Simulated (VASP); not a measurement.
# CoSbH4 (P3m1) in VASP: single point with PBE

Aim: the single point of CoSbH4 with PBE.

All numbers are computed with VASP 6.6.1; they aren't measurements. Logs are shortened: lines on timing, memory, paths and dates and some standing lists are left out, and cuts for length are marked.

### 1 The cell of the first run

Symmetry: P3m1, No. 156, trigonal system. The conventional cell has a = 3.160 Å, b = 3.160 Å, c = 6.592 Å, α = 90.00°, β = 90.00°, γ = 120.00°. Co (site symmetry 3m) has 3 H at 1.93 Å and 3 Sb at 2.53 Å within 2.6 Å. Sb (site symmetry 3m) has 12 H at 2.43 to 3.00 Å and 3 Co at 2.53 Å and 6 Sb at 3.16 Å within 3.2 Å. H (site symmetry m) has 2 H at 0.98 Å within 1.3 Å. H (site symmetry 3m) has 3 Co at 1.93 Å and 6 H at 2.67 Å within 2.7 Å.

The cell was generated, and may not be a known phase.

### 2 Single point, PBE, collinear spin, ferromagnetic start

INCAR reads:

```
SYSTEM = CoSbH4
PREC     = Accurate       ! precision mode
ENCUT    = 600            ! plane-wave cutoff, eV
EDIFF    = 1E-6           ! SCF threshold, eV
ISMEAR   = 0              ! smearing method
SIGMA    = 0.2            ! smearing width, eV
LREAL    = .False.        ! projectors in reciprocal space
LASPH    = .True.         ! aspherical terms in the spheres
NELM     = 200            ! most SCF steps
ALGO     = Normal         ! electronic algorithm
ISIF     = 2              ! what is computed and relaxed
LWAVE    = .False.        ! write WAVECAR
LCHARG   = .True.         ! write CHGCAR
ISPIN    = 2              ! spin polarisation
MAGMOM   = 3 0 0 0 0 0    ! initial moments
LORBIT   = 11             ! projections on sites
LMAXMIX  = 4              ! l up to which the mixer works
GGA      = PE             ! functional
LELF     = .True.         ! ELF
LVHAR    = .True.       
NBANDS   = 22             ! bands
GGA_COMPAT= .False.
```

KPOINTS reads:

```
Automatic mesh
0
Gamma
  5 5 3
  0 0 0
```

POSCAR reads:

```
CoSbH4
1.0
    3.1602853336      0.0000000000      0.0000000000
   -1.5801426668      2.7368873821      0.0000000000
    0.0000000000      0.0000000000      6.5919319131
Co Sb H
1 1 4
Direct
    0.0000000000      0.0000000000      0.3879640355
    0.3333333333      0.6666666667      0.6540400401
    0.1033164336      0.8966835664      0.9693982334
    0.1033164336      0.2066328672      0.9693982334
    0.7933671328      0.8966835664      0.9693982334
    0.6666666667      0.3333333333      0.2923587544
```

Potentials or basis: VASP PAW PBE potentials, release 64 (Co, Sb, H).

Run with:

```console
$ cat potpaw_PBE.64/Co/POTCAR potpaw_PBE.64/Sb/POTCAR potpaw_PBE.64/H/POTCAR > POTCAR
$ mpirun -np 1 vasp_std > vasp.out
```

OUTCAR:

```text
SYSTEM = CoSbH4
   PREC = Accurate
   ENCUT = 600
   EDIFF = 1E-6
   ISMEAR = 0
   LREAL = .False.
   LASPH = .True.
   NELM = 200
   ISIF = 2
   ISPIN = 2
   LORBIT = 11
   GGA = PE

 ion  position               nearest neighbor table
   1  0.000  0.000  0.388-   6 1.93   6 1.93   6 1.93   2 2.53   2 2.53   2 2.53
   2  0.333  0.667  0.654-   1 2.53   1 2.53   1 2.53
   3  0.103  0.897  0.969-
   4  0.103  0.207  0.969-
   5  0.793  0.897  0.969-
   6  0.667  0.333  0.292-   1 1.93   1 1.93   1 1.93

  LATTYP: Found a hexagonal cell.
 ALAT       =     3.1602853336
 C/A-ratio  =     2.0858660587

  Lattice vectors:

 A1 = (   3.1602853336,   0.0000000000,   0.0000000000)
 A2 = (  -1.5801426668,   2.7368873821,   0.0000000000)
 A3 = (   0.0000000000,   0.0000000000,   6.5919319131)

Analysis of symmetry for initial positions (statically):
=====================================================================
 Subroutine PRICEL returns:
 Original cell was already a primitive cell.

 Routine SETGRP: Setting up the symmetry group for a
 hexagonal supercell.

 Subroutine GETGRP returns: Found  6 space group operations
 (whereof  6 operations were pure point group operations)
 out of a pool of 24 trial point group operations.

The static configuration has the point symmetry C_3v.

Analysis of symmetry for dynamics (positions and initial velocities):
=====================================================================
 Subroutine PRICEL returns:
 Original cell was already a primitive cell.

 Routine SETGRP: Setting up the symmetry group for a
 hexagonal supercell.

 Subroutine GETGRP returns: Found  6 space group operations
 (whereof  6 operations were pure point group operations)
 out of a pool of 24 trial point group operations.

The dynamic configuration has the point symmetry C_3v.

Analysis of structural, dynamic, and magnetic symmetry:
=====================================================================
 Subroutine PRICEL returns:
 Original cell was already a primitive cell.

 Routine SETGRP: Setting up the symmetry group for a
 hexagonal supercell.

 Subroutine GETGRP returns: Found  6 space group operations
 (whereof  6 operations were pure point group operations)
 out of a pool of 24 trial point group operations.

The overall configuration has the point symmetry C_3v.

 Subroutine INISYM returns: Found  6 space group operations
 (whereof  6 operations are pure point group operations),
 and found     1 'primitive' translations

----------------------------------------------------------------------------------------

                                     Primitive cell

  volume of cell :      57.0159

  direct lattice vectors                    reciprocal lattice vectors
     3.160285334  0.000000000  0.000000000     0.316427124  0.182689285  0.000000000
    -1.580142667  2.736887382  0.000000000     0.000000000  0.365378571  0.000000000
     0.000000000  0.000000000  6.591931913     0.000000000  0.000000000  0.151700596

  length of vectors
     3.160285334  3.160285334  6.591931913     0.365378571  0.365378571  0.151700596

  position of ions in fractional coordinates (direct lattice)
     0.000000000  0.000000000  0.387964035
     0.333333333  0.666666667  0.654040040
     0.103316434  0.896683566  0.969398233
     0.103316434  0.206632867  0.969398233
     0.793367133  0.896683566  0.969398233
     0.666666667  0.333333333  0.292358754

  ion indices of the primitive-cell ions
   primitive index   ion index
                 1           1
                 2           2
                 3           3
                 4           4
                 5           5
                 6           6

----------------------------------------------------------------------------------------

 KPOINTS: Automatic mesh

[... 27 lines left out ...]
  0.200000  0.200000  0.000000      6.000000
  0.400000  0.200000  0.000000      6.000000
  0.000000  0.000000  0.333333      2.000000
  0.200000  0.000000  0.333333      6.000000
  0.000000  0.200000  0.333333      6.000000
  0.400000  0.000000  0.333333      6.000000
  0.000000  0.400000  0.333333      6.000000
  0.200000  0.200000  0.333333     12.000000
  0.400000  0.200000  0.333333     12.000000
   k-points           NKPTS =     12   k-points in BZ     NKDIM =     12   number of bands    NBANDS=     22
   number of dos      NEDOS =    301   number of ions     NIONS =      6
   total plane-waves  NPLWV =  42336
   dimension x,y,z NGX =    28 NGY =   28 NGZ =   54
   dimension x,y,z NGXF=    56 NGYF=   56 NGZF=  108
   ions per type =               1   1   4
   NGX,Y,Z   is equivalent  to a cutoff of  14.73, 14.73, 13.62 a.u.
   NGXF,Y,Z  is equivalent  to a cutoff of  29.46, 29.46, 27.24 a.u.
 SYSTEM =  CoSbH4
   PREC   = accura    normal or accurate (medium, high low for compatibility)
   ISTART =      0    job   : 0-new  1-cont  2-samecut
   ICHARG =      2    charge: 1-file 2-atom 10-const
   ISPIN  =      2    spin polarized calculation?
   LNONCOLLINEAR =      F non collinear calculations
   LSORBIT =      F    spin-orbit coupling
   LASPH  =      T    aspherical Exc in radial PAW
   ENCUT  =  600.0 eV  44.10 Ry    6.64 a.u.   6.31  6.31 13.17*2*pi/ulx,y,z
   NELM   =    200;   NELMIN=  2; NELMDL= -5     # of ELM steps
   EDIFF  = 0.1E-05   stopping-criterion for ELM
   LREAL  =      F    real-space projection
   EDIFFG = 0.1E-04   stopping-criterion for IOM
   NSW    =      0    number of steps for IOM
   IBRION =     -1    ionic relax: 0-MD 1-quasi-New 2-CG
   NFREE  =      0    steps in history (QN), initial steepest desc. (CG)
   ISIF   =      2    stress and relaxation
   ISYM   =      2    0-nonsym 1-usesym 2-fastsym
   POTIM  = 0.5000    time-step for ionic-motion
   TEBEG  =    0.0;   TEEND  =   0.0 temperature during run
   PSTRESS=    0.0 pullay stress
   NELECT =      18.0000    total number of electrons
   NUPDOWN=      -1.0000    fix difference up-down
   EMIN   =  10.00;   EMAX   =-10.00  energy-range for DOS
   EFERMI =   0.00;   METHOD = LEGACY
   ISMEAR =     0;   SIGMA  =   0.20  broadening in eV -4-tet -1-fermi 0-gaus
   EFERMI_NEDOS =   21; number of points for ismear=-14 and -15
   IALGO  =     38    algorithm
   IMIX   =      4    mixing-type and parameters
     AMIX     =   0.40;   BMIX     =  1.00
     AMIX_MAG =   1.60;   BMIX_MAG =  1.00
  volume/ion in A,a.u.               =       9.50        64.13
  Fermi-wavevector in a.u.,A,eV,Ry     =   1.114723  2.106521 16.906704  1.242608
  Thomas-Fermi vector in A             =   2.251321
   LORBIT       =     11    0 simple, 1 ext, 2 COOP (PROOUT), +10 PAW based schemes
   GGA     = PE    functional components
   LHFCALC =     F    Hartree Fock is set to
   AEXX    =    0.0000 exact exchange contribution
   IVDW    =     0    specifies the selected vdW correction
   LEPSILON=     F    determine dielectric tensor
   LRPA    =     F    only Hartree local field effects (RPA)
 spin polarized calculation
 Gauss-broadening in eV      SIGMA  =   0.20
  energy-cutoff  :      600.00
  volume of cell :       57.02
 maximum number of plane-waves:      1911
 NGX is ok and might be reduce to    28

 number of electron      18.0000005 magnetization       0.4757741

 Free energy of the ion-electron system (eV)
  ---------------------------------------------------
  ext. energy  EPLUGINS =         0.00000000
  ---------------------------------------------------
  free energy    TOTEN  =       -20.67796488 eV

  energy without entropy =      -20.61636882  energy(sigma->0) =      -20.64716685

 E-fermi :   6.1754     XC(G=0): -10.2432

 val. band max:        6.1368713785   @ k =   0.4000   0.2000   0.3333
 cond. band min:       6.2133496317   @ k =   0.2000   0.2000   0.3333
 fundamental gap:      0.0764782532
 Fermi energy:         6.1754491164

 spin component 1

 k-point     1 :       0.0000    0.0000    0.0000
  band No.  band energies     occupation
      1      -7.8212      1.00000
      2      -5.2066      1.00000
      3      -0.6699      1.00000
      4       4.4448      1.00000
      5       4.5998      1.00000
      6       4.5998      1.00000
[... 277 lines left out ...]
     20      20.2287      0.00000
     21      20.6481      0.00000
 Fermi energy:         6.1754491164

 spin component 2

 k-point     1 :       0.0000    0.0000    0.0000
  band No.  band energies     occupation
      1      -7.8077      1.00000
      2      -5.2023      1.00000
      3      -0.6365      1.00000
      4       4.8559      1.00000
      5       5.0005      1.00000
      6       5.0005      1.00000
[... 277 lines left out ...]
     20      20.2403      0.00000
     21      20.6940      0.00000
 [bands above 21 left out]

------------------------ aborting loop because EDIFF is reached ----------------------------------------

  FORCE on cell =-STRESS in cart. coord.  units (eV):
  Direction    XX          YY          ZZ          XY          YZ          ZX
  --------------------------------------------------------------------------------------
  -------------------------------------------------------------------------------------
  Total        0.0802740      0.0802740     -0.1111734      0.0000000      0.0000000      0.0000000
  in kB        2.2557413      2.2557413     -3.1240316      0.0000000      0.0000000      0.0000000
  external PRESSURE =       0.4624837 kB  Pullay stress =       0.0000000 kB

 VOLUME and BASIS-vectors are now :
 -----------------------------------------------------------------------------
  energy-cutoff  :      600.00
  volume of cell :       57.02
      direct lattice vectors                 reciprocal lattice vectors
     3.160285334  0.000000000  0.000000000     0.316427124  0.182689285  0.000000000
    -1.580142667  2.736887382  0.000000000     0.000000000  0.365378571  0.000000000
     0.000000000  0.000000000  6.591931913     0.000000000  0.000000000  0.151700596

 POSITION                                       TOTAL-FORCE (eV/Angst)
 -----------------------------------------------------------------------------------
      0.00000      0.00000      2.55743         0.000000     -0.000000     -0.050947
     -0.00000      1.82459      4.31139         0.000000     -0.000000      0.107444
     -1.09038      2.45412      6.39021         0.016118     -0.009306     -0.018555
      0.00000      0.56553      6.39021         0.000000      0.018612     -0.018555
      1.09038      2.45412      6.39021        -0.016118     -0.009306     -0.018555
      1.58014      0.91230      1.92721        -0.000000      0.000000     -0.000831
 -----------------------------------------------------------------------------------
    total drift:                                0.000000      0.000000     -0.000174

  FREE ENERGIE OF THE ION-ELECTRON SYSTEM (eV)
  ---------------------------------------------------
  free  energy   TOTEN  =       -20.6779648827 eV

  energy  without entropy=      -20.6163688245  energy(sigma->0) =      -20.64716685

 total charge

# of ion       s       p       d       tot
------------------------------------------
    1        0.322   0.359   7.457   8.139
    2        1.151   1.267   0.075   2.492
    3        0.486   0.040   0.000   0.526
    4        0.486   0.040   0.000   0.526
    5        0.486   0.040   0.000   0.526
    6        0.476   0.012   0.000   0.487
--------------------------------------------------
tot          3.408   1.758   7.532  12.697

 magnetization (x)

# of ion       s       p       d       tot
------------------------------------------
    1        0.002   0.004   0.460   0.466
    2        0.001  -0.003  -0.001  -0.003
    3        0.001   0.000   0.000   0.002
    4        0.001   0.000   0.000   0.002
    5        0.001   0.000   0.000   0.002
    6       -0.004  -0.000   0.000  -0.004
--------------------------------------------------
tot          0.004   0.002   0.459   0.465
```

Run time: 2 min. Hardware: 1 thread of Intel Xeon 8481C, shared host; peak memory 0.24 GiB.

What came out:

```
Free energy                                           : -20.6780 eV
Pressure                                              : 0.0 GPa
Largest force                                         : 0.107 eV/Å
Net moment                                            : 0.48 μB per cell
Site moments                                          : Co +0.47; Sb -0.00; H +0.00, -0.00 (each value once) μB
Valence electrons inside the program's atomic spheres : Co 8.14; Sb 2.49; H 0.53, 0.49 (each value once)
```

Forces on the atoms (eV/Å):
```
Co   0.000  0.000 -0.051
Sb   0.000  0.000  0.107
H    0.016 -0.009 -0.019
H    0.000  0.019 -0.019
H   -0.016 -0.009 -0.019
H    0.000  0.000 -0.001
```

Caveat: the k points lie up to 0.46 Å⁻¹ apart; spin-orbit coupling is left out, which moves the levels of the heavy elements; a cell with one magnetic atom can't hold antiferromagnetic order, which such compounds often take.
